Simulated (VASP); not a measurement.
# AlGaAs2 (R3m) in VASP: single point with LDA

Aim: the single point of AlGaAs2 with LDA.

Everything below comes from runs of VASP 6.6.1. Logs are shortened: lines on timing, memory, paths and dates and some standing lists are left out, and cuts for length are marked.

### Step 1. The cell of the first run

The structure is trigonal, space group R3m (No. 160). The conventional cell has a = 4.011 Å, b = 4.011 Å, c = 19.638 Å, α = 90.00°, β = 90.00°, γ = 120.00°. Al (site symmetry 3m) has 4 As at 2.45 to 2.46 Å within 3.2 Å. Within 3.2 Å of Ga (site symmetry 3m) lie 4 As at 2.46 Å. Within 3.2 Å of As (site symmetry 3m) lie 1 Al at 2.46 Å and 3 Ga at 2.46 Å. Within 3.2 Å of As (site symmetry 3m) lie 3 Al at 2.45 Å and 1 Ga at 2.46 Å.

### Step 2. Single point, LDA

File INCAR:

```
SYSTEM = AlGaAs2
PREC     = Accurate       ! precision mode
ENCUT    = 500            ! plane-wave cutoff, eV
EDIFF    = 1E-6           ! SCF threshold, eV
ISMEAR   = 0              ! smearing method
SIGMA    = 0.05           ! smearing width, eV
LREAL    = .False.        ! projectors in reciprocal space
LASPH    = .True.         ! aspherical terms in the spheres
NELM     = 120            ! most SCF steps
ALGO     = Normal         ! electronic algorithm
ISIF     = 2              ! what is computed and relaxed
LWAVE    = .False.        ! write WAVECAR
LCHARG   = .False.        ! write CHGCAR
GGA      = CA             ! functional
NBANDS   = 21             ! bands
GGA_COMPAT= .False.
```

File KPOINTS:

```
regular mesh
0
Gamma
  9 9 9
  0 0 0
```

File POSCAR:

```
AlGaAs2
1.0
    2.0056614335      1.1579691685      6.5458783057
   -2.0056614335      1.1579691685      6.5458783057
    0.0000000000     -2.3159383371      6.5458783057
Al Ga As
1 1 2
Direct
    0.9997588800      0.9997588800      0.9997588800
    0.5001289500      0.5001289500      0.5001289500
    0.1248442400      0.1248442400      0.1248442400
    0.6252689300      0.6252689300      0.6252689300
```

Potentials or basis: VASP PAW LDA potentials, release 64 (Al, Ga_d, As).

Launch:

```console
$ cat potpaw_LDA.64/Al/POTCAR potpaw_LDA.64/Ga_d/POTCAR potpaw_LDA.64/As/POTCAR > POTCAR
$ mpirun -np 1 vasp_std > vasp.out
```

OUTCAR:

```text
SYSTEM = AlGaAs2
   PREC = Accurate
   ENCUT = 500
   EDIFF = 1E-6
   ISMEAR = 0
   LREAL = .False.
   LASPH = .True.
   NELM = 120
   ISIF = 2
   GGA = CA

 ion  position               nearest neighbor table
   1  1.000  1.000  1.000-   4 2.45   4 2.45   4 2.45   3 2.46
   2  0.500  0.500  0.500-   4 2.46   3 2.46   3 2.46   3 2.46
   3  0.125  0.125  0.125-   1 2.46   2 2.46   2 2.46   2 2.46
   4  0.625  0.625  0.625-   1 2.45   1 2.45   1 2.45   2 2.46

  LATTYP: Found a trigonal (rhomboedric) cell.
 ALAT       =     6.9434928656
 COS(alpha) =     0.8331257773

  Lattice vectors:

 A1 = (   2.0056614335,   1.1579691685,   6.5458783057)
 A2 = (  -2.0056614335,   1.1579691685,   6.5458783057)
 A3 = (   0.0000000000,  -2.3159383371,   6.5458783057)

Analysis of symmetry for initial positions (statically):
=====================================================================
 Subroutine PRICEL returns:
 Original cell was already a primitive cell.

 Routine SETGRP: Setting up the symmetry group for a
 trigonal (rhombohedral) supercell.

 Subroutine GETGRP returns: Found  6 space group operations
 (whereof  6 operations were pure point group operations)
 out of a pool of 12 trial point group operations.

The static configuration has the point symmetry C_3v.

Analysis of symmetry for dynamics (positions and initial velocities):
=====================================================================
 Subroutine PRICEL returns:
 Original cell was already a primitive cell.

 Routine SETGRP: Setting up the symmetry group for a
 trigonal (rhombohedral) supercell.

 Subroutine GETGRP returns: Found  6 space group operations
 (whereof  6 operations were pure point group operations)
 out of a pool of 12 trial point group operations.

The dynamic configuration has the point symmetry C_3v.

 Subroutine INISYM returns: Found  6 space group operations
 (whereof  6 operations are pure point group operations),
 and found     1 'primitive' translations

----------------------------------------------------------------------------------------

                                     Primitive cell

  volume of cell :      91.2166

  direct lattice vectors                    reciprocal lattice vectors
[... 88 lines left out ...]
   LASPH  =      T    aspherical Exc in radial PAW
   ENCUT  =  500.0 eV  36.75 Ry    6.06 a.u.  12.66 12.66 12.66*2*pi/ulx,y,z
   NELM   =    120;   NELMIN=  2; NELMDL= -5     # of ELM steps
   EDIFF  = 0.1E-05   stopping-criterion for ELM
   LREAL  =      F    real-space projection
   EDIFFG = 0.1E-04   stopping-criterion for IOM
   NSW    =      0    number of steps for IOM
   IBRION =     -1    ionic relax: 0-MD 1-quasi-New 2-CG
   NFREE  =      0    steps in history (QN), initial steepest desc. (CG)
   ISIF   =      2    stress and relaxation
   ISYM   =      2    0-nonsym 1-usesym 2-fastsym
   POTIM  = 0.5000    time-step for ionic-motion
   TEBEG  =    0.0;   TEEND  =   0.0 temperature during run
   PSTRESS=    0.0 pullay stress
   NELECT =      26.0000    total number of electrons
   NUPDOWN=      -1.0000    fix difference up-down
   EMIN   =  10.00;   EMAX   =-10.00  energy-range for DOS
   EFERMI =   0.00;   METHOD = LEGACY
   ISMEAR =     0;   SIGMA  =   0.05  broadening in eV -4-tet -1-fermi 0-gaus
   EFERMI_NEDOS =   21; number of points for ismear=-14 and -15
   IALGO  =     38    algorithm
   IMIX   =      4    mixing-type and parameters
     AMIX     =   0.40;   BMIX     =  1.00
     AMIX_MAG =   1.60;   BMIX_MAG =  1.00
  volume/ion in A,a.u.               =      22.80       153.89
  Fermi-wavevector in a.u.,A,eV,Ry     =   1.077394  2.035980 15.793351  1.160779
  Thomas-Fermi vector in A             =   2.213305
   LORBIT       =      0    0 simple, 1 ext, 2 COOP (PROOUT), +10 PAW based schemes
   GGA     = CA    functional components
   LHFCALC =     F    Hartree Fock is set to
   AEXX    =    0.0000 exact exchange contribution
   IVDW    =     0    specifies the selected vdW correction
   LEPSILON=     F    determine dielectric tensor
   LRPA    =     F    only Hartree local field effects (RPA)
 non-spin polarized calculation
 Gauss-broadening in eV      SIGMA  =   0.05
  energy-cutoff  :      500.00
  volume of cell :       91.22
 maximum number of plane-waves:      2349
 NGX is ok and might be reduce to    54
   NGX = 25   NGY = 25   NGZ = 25

 number of electron      26.0000001 magnetization

 Free energy of the ion-electron system (eV)
  ---------------------------------------------------
  ext. energy  EPLUGINS =         0.00000000
  ---------------------------------------------------
  free energy    TOTEN  =       -20.12969875 eV

  energy without entropy =      -20.12969875  energy(sigma->0) =      -20.12969875

 E-fermi :   3.9228     XC(G=0):  -9.5646

 val. band max:        3.7274120796   @ k =   0.0000   0.0000   0.0000
 cond. band min:       4.4487546167   @ k =   0.0000   0.0000   0.0000
 fundamental gap:      0.7213425371
 Fermi energy:         3.9227994366

 k-point     1 :       0.0000    0.0000    0.0000
  band No.  band energies     occupation
      1     -11.0280      2.00000
      2     -10.9810      2.00000
      3     -10.9810      2.00000
      4     -10.9172      2.00000
      5     -10.9172      2.00000
      6      -8.5735      2.00000
[... 565 lines left out ...]
     20      13.3874      0.00000
     21      13.4892      0.00000

 [... further k-points ...]

------------------------ aborting loop because EDIFF is reached ----------------------------------------

  FORCE on cell =-STRESS in cart. coord.  units (eV):
  Direction    XX          YY          ZZ          XY          YZ          ZX
  --------------------------------------------------------------------------------------
  -------------------------------------------------------------------------------------
  Total       -0.9905122     -0.9905122     -0.9676269      0.0000000      0.0000000     -0.0000000
  in kB      -17.3978918    -17.3978918    -16.9959211      0.0000000      0.0000000     -0.0000000
  external PRESSURE =     -17.2639016 kB  Pullay stress =       0.0000000 kB

 VOLUME and BASIS-vectors are now :
 -----------------------------------------------------------------------------
  energy-cutoff  :      500.00
  volume of cell :       91.22
      direct lattice vectors                 reciprocal lattice vectors
     2.005661433  1.157969168  6.545878306     0.249294318  0.143930142  0.050922629
    -2.005661433  1.157969168  6.545878306    -0.249294318  0.143930142  0.050922629
     0.000000000 -2.315938337  6.545878306     0.000000000 -0.287860284  0.050922629

 POSITION                                       TOTAL-FORCE (eV/Angst)
 -----------------------------------------------------------------------------------
      0.00000     -0.00000     19.63290         0.000000      0.000000     -0.019139
      0.00000     -0.00000      9.82135         0.000000     -0.000000      0.011701
      0.00000     -0.00000      2.45165         0.000000     -0.000000      0.061588
      0.00000     -0.00000     12.27880         0.000000      0.000000     -0.054150
 -----------------------------------------------------------------------------------
    total drift:                               -0.000000      0.000000      0.000107

  FREE ENERGIE OF THE ION-ELECTRON SYSTEM (eV)
  ---------------------------------------------------
  free  energy   TOTEN  =       -20.1296987538 eV

  energy  without entropy=      -20.1296987538  energy(sigma->0) =      -20.12969875
```

OSZICAR:

```text
N       E                     dE             d eps       ncg     rms          rms(c)
DAV:   1     0.145835103120E+03    0.14584E+03   -0.11061E+04  3635   0.132E+03
DAV:   2    -0.419462724204E+01   -0.15003E+03   -0.14258E+03  4006   0.330E+02
DAV:   3    -0.201762506736E+02   -0.15982E+02   -0.15748E+02  4312   0.864E+01
DAV:   4    -0.206584001611E+02   -0.48215E+00   -0.48142E+00  4533   0.159E+01
DAV:   5    -0.206686184311E+02   -0.10218E-01   -0.10217E-01  4259   0.214E+00    0.446E+00
DAV:   6    -0.202290607872E+02    0.43956E+00   -0.54907E-01  5626   0.901E+00    0.259E+00
DAV:   7    -0.201354130170E+02    0.93648E-01   -0.28470E-01  4168   0.261E+00    0.709E-01
DAV:   8    -0.201298275838E+02    0.55854E-02   -0.23541E-02  4235   0.155E+00    0.218E-01
DAV:   9    -0.201296820166E+02    0.14557E-03   -0.19920E-03  4485   0.399E-01    0.740E-02
DAV:  10    -0.201296853836E+02   -0.33670E-05   -0.16285E-04  4982   0.123E-01    0.317E-02
DAV:  11    -0.201296989059E+02   -0.13522E-04   -0.32180E-05  4463   0.562E-02    0.989E-03
DAV:  12    -0.201296987538E+02    0.15211E-06   -0.22027E-06  3903   0.107E-02
   1 F= -.20129699E+02 E0= -.20129699E+02  d E =-.182370E-10
```

stdout:

```text
POSCAR found type information on POSCAR AlGaAs
 POSCAR found :  3 types and       4 ions
 scaLAPACK will be used
 LDA part: xc-table for (Slater(with rela. corr.)+CA(PZ))
 , standard interpolation
 POSCAR, INCAR and KPOINTS ok, starting setup
 FFT: planning ... GRIDC
 FFT: planning ... GRID_SOFT
 FFT: planning ... GRID
 WAVECAR not read
 entering main loop
```

Run time: 6.5 min. Hardware: 1 thread of Intel Xeon (Emerald Rapids), shared host; peak memory 0.41 GiB.

Results:

* Free energy: -20.1297 eV
* Pressure: -1.7 GPa
* Largest force: 0.062 eV/Å
* Band gap on the k mesh: 0.72 eV

Forces in eV/Å, atoms in the order of the input:
```
Al   0.000  0.000 -0.019
Ga   0.000  0.000  0.012
As   0.000  0.000  0.062
As   0.000  0.000 -0.054
```

Caveat: semilocal functionals underestimate gaps, and a narrow one can read as zero. A k mesh can miss the band edges.
